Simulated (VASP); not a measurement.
# ZnSe (F-43m) in VASP: a series of runs, part 2 of 2

VASP 6.6.1.

### 4 Elastic constants, LDA

This run uses another cell than the first one, of 20.30 Å³/atom.

The input, INCAR:

```
PREC = Accurate
ENCUT = 600
EDIFF = 1E-8
ISMEAR = 0
SIGMA = 0.01
LREAL = False
LASPH = True
NELM = 80
ALGO = Normal
ISIF = 3
LWAVE = False
LCHARG = True
GGA = CA
NBANDS = 16
IBRION = 6
NFREE = 2
POTIM = 0.015
NSW = 1
```

The input, KPOINTS:

```
regular mesh
0
Gamma
  8 8 8
```

The input, POSCAR:

```
ZnSe
1.0
    0.0000000000      2.7279558776      2.7279558776
    2.7279558776      0.0000000000      2.7279558776
    2.7279558776      2.7279558776      0.0000000000
Zn Se
1 1
Direct
    0.0000000000      0.0000000000      0.0000000000
    0.7500000000      0.7500000000      0.7500000000
```

Potentials or basis: VASP PAW LDA potentials, release 64 (Zn, Se).

The run is started by

```bash
$ cat potpaw_LDA.64/Zn/POTCAR potpaw_LDA.64/Se/POTCAR > POTCAR
$ mpirun -np 1 vasp_std > vasp.out
```

OUTCAR:

```text
PREC = Accurate
   ENCUT = 600
   EDIFF = 1E-8
   ISMEAR = 0
   LREAL = False
   LASPH = True
   NELM = 80
   ISIF = 3
   GGA = CA
   IBRION = 6
   NFREE = 2
   POTIM = 0.015
   NSW = 1

 ion  position               nearest neighbor table
   1  0.000  0.000  0.000-   2 2.36   2 2.36   2 2.36   2 2.36
   2  0.750  0.750  0.750-   1 2.36   1 2.36   1 2.36   1 2.36

  LATTYP: Found a face centered cubic cell.
 ALAT       =     5.4559117552

  Lattice vectors:

 A1 = (   0.0000000000,   2.7279558776,   2.7279558776)
 A2 = (   2.7279558776,   0.0000000000,   2.7279558776)
 A3 = (   2.7279558776,   2.7279558776,   0.0000000000)

Analysis of symmetry for initial positions (statically):
=====================================================================
 Subroutine PRICEL returns:
 Original cell was already a primitive cell.

 Routine SETGRP: Setting up the symmetry group for a
 face centered cubic supercell.

 Subroutine GETGRP returns: Found 24 space group operations
 (whereof 24 operations were pure point group operations)
 out of a pool of 48 trial point group operations.

The static configuration has the point symmetry T_d .

Analysis of symmetry for dynamics (positions and initial velocities):
=====================================================================
 Subroutine PRICEL returns:
 Original cell was already a primitive cell.

 Routine SETGRP: Setting up the symmetry group for a
 face centered cubic supercell.

 Subroutine GETGRP returns: Found 24 space group operations
 (whereof 24 operations were pure point group operations)
 out of a pool of 48 trial point group operations.

The dynamic configuration has the point symmetry T_d .

 Subroutine INISYM returns: Found 24 space group operations
 (whereof 24 operations are pure point group operations),
 and found     1 'primitive' translations

----------------------------------------------------------------------------------------

                                     Primitive cell

  volume of cell :      40.6015

  direct lattice vectors                    reciprocal lattice vectors
     0.000000000  2.727955878  2.727955878    -0.183287422  0.183287422  0.183287422
     2.727955878  0.000000000  2.727955878     0.183287422 -0.183287422  0.183287422
     2.727955878  2.727955878  0.000000000     0.183287422  0.183287422 -0.183287422

  length of vectors
     3.857912200  3.857912200  3.857912200     0.317463127  0.317463127  0.317463127

  position of ions in fractional coordinates (direct lattice)
     0.000000000  0.000000000  0.000000000
     0.750000000  0.750000000  0.750000000

  ion indices of the primitive-cell ions
[... 226 lines left out ...]
  free  energy   TOTEN  =        -7.3032998039 eV

  energy  without entropy=       -7.3032998039  energy(sigma->0) =       -7.30329980

[... ionic steps 4 to 14 ...]

--------------------------------------- Ionic step       15  -------------------------------------------

 number of electron      18.0000006 magnetization

------------------------ aborting loop because EDIFF is reached ----------------------------------------
[... 67 lines left out ...]
--------------------------------------- Ionic step       17  -------------------------------------------

 number of electron      18.0000010 magnetization

 Free energy of the ion-electron system (eV)
  ---------------------------------------------------
  ext. energy  EPLUGINS =         0.00000000
  ---------------------------------------------------
  free energy    TOTEN  =        -7.32656468 eV

  energy without entropy =       -7.32656468  energy(sigma->0) =       -7.32656468

 E-fermi :   2.7291     XC(G=0): -10.2151

 val. band max:        2.5996143962   @ k =   0.0000   0.0000   0.0000
 cond. band min:       4.1356053156   @ k =   0.0000   0.0000   0.0000
 fundamental gap:      1.5359909194
 Fermi energy:         2.7290544433

 k-point     1 :       0.0000    0.0000    0.0000
  band No.  band energies     occupation
      1     -11.5094      2.00000
      2      -4.5914      2.00000
      3      -4.5803      2.00000
      4      -4.5692      2.00000
      5      -4.1110      2.00000
      6      -4.1108      2.00000
[... 433 lines left out ...]
      3      -4.4151      2.00000
      4      -4.1659      2.00000
      5      -4.1027      2.00000
      6      -3.8365      2.00000
[... 8 lines left out ...]
     15      15.5908      0.00000
     16      16.5775      0.00000

 [... further k-points ...]
[... 5 lines left out ...]
  --------------------------------------------------------------------------------------
  -------------------------------------------------------------------------------------
  Total        1.3808596      1.3836011      1.3836011      0.0000000     -0.1356468      0.0000000
  in kB       54.4901591     54.5983431     54.5983431      0.0000000     -5.3527638      0.0000000
  external PRESSURE =      54.5622818 kB  Pullay stress =       0.0000000 kB
[... 17 lines left out ...]
  FREE ENERGIE OF THE ION-ELECTRON SYSTEM (eV)
  ---------------------------------------------------
  free  energy   TOTEN  =        -7.3265646819 eV

  energy  without entropy=       -7.3265646819  energy(sigma->0) =       -7.32656468

 INTERNAL STRAIN TENSORS FROM STRAINED CELLS
 ============================================

 INTERNAL STRAIN TENSOR FOR ION    1 for displacements in x,y,z  (eV/Angst):
          X           Y           Z          XY          YZ          ZX
  --------------------------------------------------------------------------------
  x     0.00000    -0.00000     0.00000     0.00000    -9.05509     0.00000
  y     0.00000     0.00000     0.00000     0.00000     0.00000    -9.05545
  z     0.00000    -0.00000    -0.00000    -9.05520     0.00000     0.00000

 INTERNAL STRAIN TENSORS FROM DISPLACED ATOMS
 ============================================

 INTERNAL STRAIN TENSOR FOR ION    1 for displacements in x,y,z  (eV/Angst):
          X           Y           Z          XY          YZ          ZX
  --------------------------------------------------------------------------------
  x     0.00000    -0.00000    -0.00000     0.00000    -9.04519     0.00000
  y    -0.00000     0.00000    -0.00000     0.00000     0.00000    -9.04519
  z    -0.00000    -0.00000     0.00000    -9.04519     0.00000     0.00000

 INTERNAL STRAIN TENSOR FOR ION    2 for displacements in x,y,z  (eV/Angst):
          X           Y           Z          XY          YZ          ZX
  --------------------------------------------------------------------------------
  x    -0.00000     0.00000     0.00000     0.00000     9.04262     0.00000
  y     0.00000    -0.00000     0.00000     0.00000     0.00000     9.04262
  z     0.00000     0.00000    -0.00000     9.04262     0.00000     0.00000

 Eigenvectors and eigenvalues of the dynamical matrix
 ----------------------------------------------------

   1 f  =    7.301782 THz    45.878449 2PiTHz  243.561229 cm-1    30.197730 meV
             X         Y         Z           dx          dy          dz
      0.000000  0.000000  0.000000     0.000000    0.740240    0.000000
      4.091934  4.091934  4.091934     0.000000   -0.672343    0.000000
[... 21 lines left out ...]
   6 f/i=    0.006980 THz     0.043858 2PiTHz    0.232838 cm-1     0.028868 meV
             X         Y         Z           dx          dy          dz
      0.000000  0.000000  0.000000     0.000000    0.000000   -0.672343
      4.091934  4.091934  4.091934     0.000000    0.000000   -0.740240

--------------------------------------------------------------------------------------------------------

 ELASTIC MODULI CONTR FROM IONIC RELAXATION (kBar)
 Direction    XX          YY          ZZ          XY          YZ          ZX
 --------------------------------------------------------------------------------
 XX          -0.0000      0.0000      0.0000     -0.0000      0.0000     -0.0000
 YY           0.0000     -0.0000      0.0000     -0.0000     -0.0000      0.0000
 ZZ           0.0000      0.0000     -0.0000      0.0000     -0.0000     -0.0000
 XY          -0.0000     -0.0000      0.0000   -413.7141     -0.0000     -0.0000
 YZ           0.0000     -0.0000     -0.0000     -0.0000   -413.7141      0.0000
 ZX          -0.0000      0.0000     -0.0000     -0.0000      0.0000   -413.7141
 --------------------------------------------------------------------------------

 TOTAL ELASTIC MODULI (kBar)
 Direction    XX          YY          ZZ          XY          YZ          ZX
 --------------------------------------------------------------------------------
 XX        1140.3919    784.6240    784.6240     -0.0000      0.0000     -0.0000
 YY         784.6240   1140.3919    784.6240     -0.0000     -0.0000      0.0000
 ZZ         784.6240    784.6240   1140.3919      0.0000     -0.0000     -0.0000
 XY          -0.0000     -0.0000      0.0000    431.7446     -0.0000     -0.0000
 YZ           0.0000     -0.0000     -0.0000     -0.0000    431.7446      0.0000
 ZX          -0.0000      0.0000     -0.0000     -0.0000      0.0000    431.7446
 --------------------------------------------------------------------------------
```

It took 7.6 min on 1 thread of AMD EPYC 9R45 (Zen 5), shared host; peak memory 0.29 GiB.

Results:

- Elastic constants C11, C12, C44: 119, 84, 43 GPa
- Voigt bulk modulus: 96 GPa
- Highest phonon frequency at Γ, LO-TO splitting left out: 244 cm⁻¹

Phonon frequencies in cm⁻¹ (negative: imaginary):
```
              q point        frequencies
(0.000, 0.000, 0.000)  0 0 0 244 244 244
```

Elastic tensor in Voigt notation (GPa, in the Cartesian axes of the cell as first typed):
```
119  84  84   0   0   0
 84 119  84   0   0   0
 84  84 119   0   0   0
  0   0   0  43   0   0
  0   0   0   0  43   0
  0   0   0   0   0  43
```

Clamped-ion elastic tensor (GPa):
```
119  84  84   0   0   0
 84 119  84   0   0   0
 84  84 119   0   0   0
  0   0   0  85   0   0
  0   0   0   0  85   0
  0   0   0   0   0  85
```

Note on the elastic constants: the cell is under a pressure of 5.4 GPa, the mean of the first three numbers on the first "in kB" line of OUTCAR. That line isn't among those quoted here. With IBRION = 6, VASP's tables follow a convention in which the nine constants of the upper-left block (C11, C12, …, C33) lack the cell's pressure, while stability, moduli and sound speeds follow from the slopes of stress against strain, which include it. So 5.4 GPa was added to those nine, and the others, such as C44, are unchanged. That makes C11 119 GPa in place of 114, and the Voigt bulk modulus 96 GPa in place of 90. The table in the OUTCAR excerpt is as VASP printed it.

Caveat: the cell is under stress, which shifts elastic constants.

### 5 Elastic constants, LDA

The input, INCAR:

```
SYSTEM = ZnSe
PREC     = Accurate       ! precision mode
ENCUT    = 600            ! plane-wave cutoff, eV
EDIFF    = 1E-8           ! SCF threshold, eV
ISMEAR   = 0              ! smearing method
SIGMA    = 0.01           ! smearing width, eV
LREAL    = .FALSE.        ! projectors in reciprocal space
LASPH    = .TRUE.         ! aspherical terms in the spheres
NELM     = 80             ! most SCF steps
ALGO     = Normal         ! electronic algorithm
ISIF     = 3              ! what is computed and relaxed
LWAVE    = .FALSE.        ! write WAVECAR
LCHARG   = .TRUE.         ! write CHGCAR
GGA      = CA             ! functional
NBANDS   = 16             ! bands
IBRION   = 6              ! ionic algorithm
NFREE    = 2            
POTIM    = 0.015          ! step
NSW      = 1              ! ionic steps
```

The input, KPOINTS:

```
Automatic mesh
0
G
  10 10 10
  0 0 0
```

The input, POSCAR:

```
ZnSe
1.0
    0.0000000000      2.6071828360      2.6071828360
    2.6071828360      0.0000000000      2.6071828360
    2.6071828360      2.6071828360      0.0000000000
Zn Se
1 1
Direct
    0.0000000000      0.0000000000      0.0000000000
    0.7500000000      0.7500000000      0.7500000000
```

Potentials or basis: VASP PAW LDA potentials, release 64 (Zn, Se).

The run is started by

```bash
$ cat potpaw_LDA.64/Zn/POTCAR potpaw_LDA.64/Se/POTCAR > POTCAR
$ mpirun -np 1 vasp_std > vasp.out
```

OUTCAR:

```text
SYSTEM = ZnSe
   PREC = Accurate
   ENCUT = 600
   EDIFF = 1E-8
   ISMEAR = 0
   LREAL = .FALSE.
   LASPH = .TRUE.
   NELM = 80
   ISIF = 3
   GGA = CA
   IBRION = 6
   NFREE = 2
   POTIM = 0.015
   NSW = 1

 ion  position               nearest neighbor table
   1  0.000  0.000  0.000-   2 2.26   2 2.26   2 2.26   2 2.26
   2  0.750  0.750  0.750-   1 2.26   1 2.26   1 2.26   1 2.26

  LATTYP: Found a face centered cubic cell.
 ALAT       =     5.2143656720

  Lattice vectors:

 A1 = (   0.0000000000,   2.6071828360,   2.6071828360)
 A2 = (   2.6071828360,   0.0000000000,   2.6071828360)
 A3 = (   2.6071828360,   2.6071828360,   0.0000000000)
[... 880 lines left out ...]
          X           Y           Z          XY          YZ          ZX
  --------------------------------------------------------------------------------
  x     0.00000     0.00000     0.00000     0.00000   -16.26114     0.00000
  y     0.00000     0.00000     0.00000     0.00000     0.00000   -16.26114
  z     0.00000     0.00000     0.00000   -16.26114     0.00000     0.00000

 INTERNAL STRAIN TENSOR FOR ION    2 for displacements in x,y,z  (eV/Angst):
          X           Y           Z          XY          YZ          ZX
  --------------------------------------------------------------------------------
  x     0.00000     0.00000     0.00000     0.00000    16.25931     0.00000
  y     0.00000     0.00000     0.00000     0.00000     0.00000    16.25931
  z     0.00000     0.00000     0.00000    16.25931     0.00000     0.00000

 Eigenvectors and eigenvalues of the dynamical matrix
 ----------------------------------------------------

   1 f  =    9.010905 THz    56.617183 2PiTHz  300.571423 cm-1    37.266090 meV
             X         Y         Z           dx          dy          dz
      0.000000  0.000000  0.000000     0.000000    0.739534    0.000000
      3.910774  3.910774  3.910774     0.000000   -0.673120    0.000000
[... 21 lines left out ...]
   6 f/i=    0.000850 THz     0.005342 2PiTHz    0.028358 cm-1     0.003516 meV
             X         Y         Z           dx          dy          dz
      0.000000  0.000000  0.000000     0.000000    0.000000   -0.673120
      3.910774  3.910774  3.910774     0.000000    0.000000   -0.739534

--------------------------------------------------------------------------------------------------------

 ELASTIC MODULI CONTR FROM IONIC RELAXATION (kBar)
 Direction    XX          YY          ZZ          XY          YZ          ZX
 --------------------------------------------------------------------------------
 XX          -0.0000      0.0000      0.0000      0.0000     -0.0000      0.0000
 YY           0.0000     -0.0000     -0.0000      0.0000      0.0000     -0.0000
 ZZ           0.0000     -0.0000     -0.0000     -0.0000      0.0000      0.0000
 XY           0.0000      0.0000     -0.0000  -1005.7139      0.0000      0.0000
 YZ          -0.0000      0.0000      0.0000      0.0000  -1005.7139     -0.0000
 ZX           0.0000     -0.0000      0.0000      0.0000     -0.0000  -1005.7139
 --------------------------------------------------------------------------------

 TOTAL ELASTIC MODULI (kBar)
 Direction    XX          YY          ZZ          XY          YZ          ZX
 --------------------------------------------------------------------------------
 XX        1578.6437   1345.9614   1345.9614      0.0000     -0.0000      0.0000
 YY        1345.9614   1578.6437   1345.9614     -0.0000      0.0000     -0.0000
 ZZ        1345.9614   1345.9614   1578.6437     -0.0000      0.0000     -0.0000
 XY           0.0000     -0.0000     -0.0000    342.5935      0.0000      0.0000
 YZ          -0.0000      0.0000      0.0000      0.0000    342.5935     -0.0000
 ZX           0.0000     -0.0000     -0.0000      0.0000     -0.0000    342.5935
 --------------------------------------------------------------------------------
```

Run time: 14 min. Hardware: 1 thread of AMD EPYC 9R45 (Zen 5), shared host; peak memory 0.4 GiB.

Results:

| Property | Result |
| --- | --- |
| Elastic constants C11, C12, C44 | 181, 157, 34 GPa |
| Voigt bulk modulus | 165 GPa |
| Highest phonon frequency at Γ, LO-TO splitting left out | 301 cm⁻¹ |

Phonon frequencies in cm⁻¹ (negative: imaginary):
```
              q point        frequencies
(0.000, 0.000, 0.000)  0 0 0 301 301 301
```

Elastic tensor in Voigt notation (GPa, in the Cartesian axes of the cell as first typed):
```
181 157 157   0   0   0
157 181 157   0   0   0
157 157 181   0   0   0
  0   0   0  34   0   0
  0   0   0   0  34   0
  0   0   0   0   0  34
```

Clamped-ion elastic tensor (GPa):
```
181 157 157   0   0   0
157 181 157   0   0   0
157 157 181   0   0   0
  0   0   0 135   0   0
  0   0   0   0 135   0
  0   0   0   0   0 135
```

Note on the elastic constants: here the cell is under a pressure of 22.8 GPa, so 22.8 GPa was added to the nine constants of the upper-left block (C11, C12, …, C33). That makes C11 181 GPa in place of 158, and the Voigt bulk modulus 165 GPa in place of 142. The table in the OUTCAR excerpt is as VASP printed it.

Caveat: the cell is under stress, which shifts elastic constants.
